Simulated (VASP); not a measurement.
# Ag2O (Pn-3m) in VASP: further runs

The runs below take Ag2O through single point, with LDA, r2SCAN.

Everything below comes from runs of VASP 6.6.1. Logs are shortened: lines on timing, memory, paths and dates and some standing lists are left out, and cuts for length are marked.

## Step 1: The cell of the first run

It takes space group Pn-3m (No. 224, cubic). The conventional cell has a = 4.812 Å, b = 4.812 Å, c = 4.812 Å, α = 90.00°, β = 90.00°, γ = 90.00°. Within 2.8 Å of Ag (site symmetry -3m) lie 2 O at 2.08 Å. Within 2.8 Å of O (site symmetry -43m) lie 4 Ag at 2.08 Å.

## Step 2: Single point, LDA

File INCAR:

```
PREC = Accurate
ENCUT = 600
EDIFF = 1E-6
ISMEAR = 0
SIGMA = 0.1
LREAL = F
LASPH = T
NELM = 120
ALGO = Normal
ISIF = 2
LWAVE = F
LCHARG = F
GGA = CA
NBANDS = 37
GGA_COMPAT = F
```

File KPOINTS:

```
regular mesh
0
Gamma
  8 8 8
```

File POSCAR:

```
Ag2O
1.0
    4.8119826442      0.0000000000      0.0000000000
    0.0000000000      4.8119826442      0.0000000000
    0.0000000000      0.0000000000      4.8119826442
Ag O
4 2
Direct
    0.2500000000      0.2500000000      0.2500000000
    0.2500000000      0.7500000000      0.7500000000
    0.7500000000      0.7500000000      0.2500000000
    0.7500000000      0.2500000000      0.7500000000
    0.0000000000      0.0000000000      0.0000000000
    0.5000000000      0.5000000000      0.5000000000
```

Potentials or basis: VASP PAW LDA potentials, release 64 (Ag, O).

Launch:

```bash
$ cat potpaw_LDA.64/Ag/POTCAR potpaw_LDA.64/O/POTCAR > POTCAR
$ mpirun -np 1 vasp_std > vasp.out
```

OUTCAR:

```text
PREC = Accurate
   ENCUT = 600
   EDIFF = 1E-6
   ISMEAR = 0
   LREAL = F
   LASPH = T
   NELM = 120
   ISIF = 2
   GGA = CA

 ion  position               nearest neighbor table
   1  0.250  0.250  0.250-   5 2.08   6 2.08   4 3.40   2 3.40   3 3.40   2 3.40   4 3.40   2 3.40
                             3 3.40   2 3.40   3 3.40   4 3.40   4 3.40   3 3.40
   2  0.250  0.750  0.750-   5 2.08   6 2.08   4 3.40   1 3.40   3 3.40   1 3.40   3 3.40   1 3.40
                             4 3.40   1 3.40   3 3.40   4 3.40   3 3.40   4 3.40
   3  0.750  0.750  0.250-   5 2.08   6 2.08   4 3.40   1 3.40   2 3.40   2 3.40   4 3.40   1 3.40
                             4 3.40   4 3.40   1 3.40   2 3.40   2 3.40   1 3.40
   4  0.750  0.250  0.750-   5 2.08   6 2.08   3 3.40   1 3.40   2 3.40   1 3.40   3 3.40   2 3.40
                             3 3.40   3 3.40   1 3.40   2 3.40   1 3.40   2 3.40
   5  0.000  0.000  0.000-   1 2.08   2 2.08   3 2.08   4 2.08
   6  0.500  0.500  0.500-   1 2.08   2 2.08   3 2.08   4 2.08

  LATTYP: Found a simple cubic cell.
 ALAT       =     4.8119826442

  Lattice vectors:

 A1 = (   4.8119826442,   0.0000000000,   0.0000000000)
 A2 = (   0.0000000000,   4.8119826442,   0.0000000000)
 A3 = (   0.0000000000,   0.0000000000,   4.8119826442)

Analysis of symmetry for initial positions (statically):
=====================================================================
 Subroutine PRICEL returns:
 Original cell was already a primitive cell.

 Routine SETGRP: Setting up the symmetry group for a
 simple cubic supercell.

 Subroutine GETGRP returns: Found 48 space group operations
 (whereof 24 operations were pure point group operations)
 out of a pool of 48 trial point group operations.

The static configuration has the point symmetry T_d .
 The point group associated with its full space group is O_h .

Analysis of symmetry for dynamics (positions and initial velocities):
=====================================================================
 Subroutine PRICEL returns:
 Original cell was already a primitive cell.

 Routine SETGRP: Setting up the symmetry group for a
 simple cubic supercell.

 Subroutine GETGRP returns: Found 48 space group operations
 (whereof 24 operations were pure point group operations)
 out of a pool of 48 trial point group operations.

The dynamic configuration has the point symmetry T_d .
 The point group associated with its full space group is O_h .

 Subroutine INISYM returns: Found 48 space group operations
 (whereof 24 operations are pure point group operations),
 and found     1 'primitive' translations

----------------------------------------------------------------------------------------

                                     Primitive cell

  volume of cell :     111.4223

[... 100 lines left out ...]
   IBRION =     -1    ionic relax: 0-MD 1-quasi-New 2-CG
   NFREE  =      0    steps in history (QN), initial steepest desc. (CG)
   ISIF   =      2    stress and relaxation
   ISYM   =      2    0-nonsym 1-usesym 2-fastsym
   POTIM  = 0.5000    time-step for ionic-motion
   TEBEG  =    0.0;   TEEND  =   0.0 temperature during run
   PSTRESS=    0.0 pullay stress
   NELECT =      56.0000    total number of electrons
   NUPDOWN=      -1.0000    fix difference up-down
   EMIN   =  10.00;   EMAX   =-10.00  energy-range for DOS
   EFERMI =   0.00;   METHOD = LEGACY
   ISMEAR =     0;   SIGMA  =   0.10  broadening in eV -4-tet -1-fermi 0-gaus
   EFERMI_NEDOS =   21; number of points for ismear=-14 and -15
   IALGO  =     38    algorithm
   IMIX   =      4    mixing-type and parameters
     AMIX     =   0.40;   BMIX     =  1.00
     AMIX_MAG =   1.60;   BMIX_MAG =  1.00
  volume/ion in A,a.u.               =      18.57       125.32
  Fermi-wavevector in a.u.,A,eV,Ry     =   1.301608  2.459682 23.050755  1.694183
  Thomas-Fermi vector in A             =   2.432730
   LORBIT       =      0    0 simple, 1 ext, 2 COOP (PROOUT), +10 PAW based schemes
   GGA     = CA    functional components
   LHFCALC =     F    Hartree Fock is set to
   AEXX    =    0.0000 exact exchange contribution
   IVDW    =     0    specifies the selected vdW correction
   LEPSILON=     F    determine dielectric tensor
   LRPA    =     F    only Hartree local field effects (RPA)
 non-spin polarized calculation
 Gauss-broadening in eV      SIGMA  =   0.10
  energy-cutoff  :      600.00
  volume of cell :      111.42
 maximum number of plane-waves:      3767
 NGX is ok and might be reduce to    40

 number of electron      55.9999978 magnetization

 Free energy of the ion-electron system (eV)
  ---------------------------------------------------
  ext. energy  EPLUGINS =         0.00000000
  ---------------------------------------------------
  free energy    TOTEN  =       -26.34617053 eV

  energy without entropy =      -26.34472723  energy(sigma->0) =      -26.34544888

 E-fermi :   3.7113     XC(G=0): -10.7069

 val. band max:        3.6598159389   @ k =   0.0000   0.0000   0.0000
 cond. band min:       3.7762322055   @ k =   0.1250   0.0000   0.0000
 fundamental gap:      0.1164162667
 Fermi energy:         3.7113422970

 k-point     1 :       0.0000    0.0000    0.0000
  band No.  band energies     occupation
      1     -14.4851      2.00000
      2     -13.8671      2.00000
      3      -2.7723      2.00000
      4      -2.7723      2.00000
      5      -2.7723      2.00000
      6      -0.6508      2.00000
[... 949 lines left out ...]
     36      12.1067      0.00000
     37      12.7891      0.00000

 [... further k-points ...]
[... 5 lines left out ...]
  --------------------------------------------------------------------------------------
  -------------------------------------------------------------------------------------
  Total       -5.9833669     -5.9833669     -5.9833669      0.0000000     -0.0000000      0.0000000
  in kB      -86.0367631    -86.0367631    -86.0367631      0.0000000     -0.0000000      0.0000000
  external PRESSURE =     -86.0367631 kB  Pullay stress =       0.0000000 kB

 VOLUME and BASIS-vectors are now :
 -----------------------------------------------------------------------------
  energy-cutoff  :      600.00
  volume of cell :      111.42
      direct lattice vectors                 reciprocal lattice vectors
     4.811982644  0.000000000  0.000000000     0.207814548  0.000000000  0.000000000
     0.000000000  4.811982644  0.000000000     0.000000000  0.207814548  0.000000000
     0.000000000  0.000000000  4.811982644     0.000000000  0.000000000  0.207814548

 POSITION                                       TOTAL-FORCE (eV/Angst)
 -----------------------------------------------------------------------------------
      1.20300      1.20300      1.20300         0.000000     -0.000000      0.000000
      1.20300      3.60899      3.60899         0.000000     -0.000000     -0.000000
      3.60899      3.60899      1.20300        -0.000000     -0.000000      0.000000
      3.60899      1.20300      3.60899        -0.000000      0.000000      0.000000
      0.00000      0.00000      0.00000        -0.000000      0.000000     -0.000000
      2.40599      2.40599      2.40599        -0.000000      0.000000     -0.000000
 -----------------------------------------------------------------------------------
    total drift:                                0.000000      0.000000     -0.000000

  FREE ENERGIE OF THE ION-ELECTRON SYSTEM (eV)
  ---------------------------------------------------
  free  energy   TOTEN  =       -26.3461705305 eV

  energy  without entropy=      -26.3447272267  energy(sigma->0) =      -26.34544888
```

OSZICAR:

```text
N       E                     dE             d eps       ncg     rms          rms(c)
DAV:   1     0.409622273556E+03    0.40962E+03   -0.30776E+04  2590   0.162E+03
DAV:   2    -0.653206008143E+01   -0.41615E+03   -0.39547E+03  2760   0.354E+02
DAV:   3    -0.299527690251E+02   -0.23421E+02   -0.23094E+02  2854   0.830E+01
DAV:   4    -0.301985889768E+02   -0.24582E+00   -0.24561E+00  2813   0.908E+00
DAV:   5    -0.302002007461E+02   -0.16118E-02   -0.16117E-02  2823   0.728E-01    0.186E+01
DAV:   6    -0.267774793033E+02    0.34227E+01   -0.18240E+01  3141   0.324E+01    0.120E+01
DAV:   7    -0.263904604377E+02    0.38702E+00   -0.23105E+00  2702   0.120E+01    0.837E+00
DAV:   8    -0.264311732783E+02   -0.40713E-01   -0.13100E+00  2680   0.559E+00    0.333E+00
DAV:   9    -0.263453474164E+02    0.85826E-01   -0.30224E-01  2789   0.314E+00    0.233E-01
DAV:  10    -0.263465056154E+02   -0.11582E-02   -0.13562E-02  2625   0.833E-01    0.231E-01
DAV:  11    -0.263462459117E+02    0.25970E-03   -0.21105E-04  2990   0.843E-02    0.139E-01
DAV:  12    -0.263461979090E+02    0.48003E-04   -0.64987E-04  2715   0.132E-01    0.450E-02
DAV:  13    -0.263461712434E+02    0.26666E-04   -0.70522E-05  2765   0.509E-02    0.139E-02
DAV:  14    -0.263461705305E+02    0.71286E-06   -0.80317E-06  2576   0.146E-02
   1 F= -.26346171E+02 E0= -.26345449E+02  d E =-.144330E-02
```

It took 3.3 min on 1 thread of Oxide Virtual Turin-like, shared host; peak memory 0.25 GiB.

What came out:

```
Free energy            : -26.3462 eV
Pressure               : -8.6 GPa
Band gap on the k mesh : zero (filled and empty bands touch)
```

Caveat: the cell stands under tension; semilocal functionals underestimate gaps, and a narrow one can read as zero.

## Step 3: Single point, r2SCAN

POSCAR is that of step 2.

File INCAR.step1:

```
ALGO = Normal
EDIFF = 1E-5
ENCUT = 660
GGA = PE
GGA_COMPAT = False
ISMEAR = 0
LASPH = True
LCHARG = False
LREAL = False
LWAVE = True
NBANDS = 37
NELM = 120
PREC = Accurate
SIGMA = 0.1
```

File INCAR.step2:

```
ALGO = Normal
EDIFF = 1E-6
ENCUT = 660
GGA_COMPAT = False
ISIF = 2
ISMEAR = 0
ISTART = 1
LASPH = True
LCHARG = True
LELF = True
LMIXTAU = True
LREAL = False
LVHAR = True
LWAVE = False
METAGGA = R2SCAN
NBANDS = 37
NELM = 120
PREC = Accurate
SIGMA = 0.1
```

File KPOINTS:

```
k-points
0
Gamma
  8 8 8
```

Potentials or basis: VASP PAW PBE potentials, release 64 (Ag, O).

Launch:

```bash
$ cat potpaw_PBE.64/Ag/POTCAR potpaw_PBE.64/O/POTCAR > POTCAR
$ cp INCAR.step1 INCAR
$ mpirun -np 1 vasp_std > vasp.out
$ cp INCAR.step2 INCAR
$ mpirun -np 1 vasp_std > vasp.out
```

Run time: 14 min. Hardware: 1 thread of Oxide Virtual Turin-like, shared host; peak memory 0.32 GiB.

The run converged. Its results:

```
Free energy            : -98.3280 eV
Pressure               : -2.8 GPa
Band gap on the k mesh : 0.19 eV
```

Levels at points of the mesh, in eV from the valence-band top:
```
           k point  band 26  band 27  band 28  band 29  band 30  band 31
(0.00, 0.00, 0.00)     0.00     0.00     0.00     0.19     2.56     2.56
(0.50, 0.00, 0.00)    -1.52    -0.43    -0.43     2.30     2.30     5.14
(0.50, 0.50, 0.00)    -1.54    -0.77    -0.77     2.44     2.44     4.01
(0.50, 0.50, 0.50)    -0.65    -0.65    -0.65     3.03     3.03     3.03
```

Caveat: semilocal functionals underestimate gaps, and a narrow one can read as zero; the PAW data sets were made with another functional, which shifts forces and pressure a little.

The gap in the log of VASP goes by the Fermi energy; the results here count the filled bands.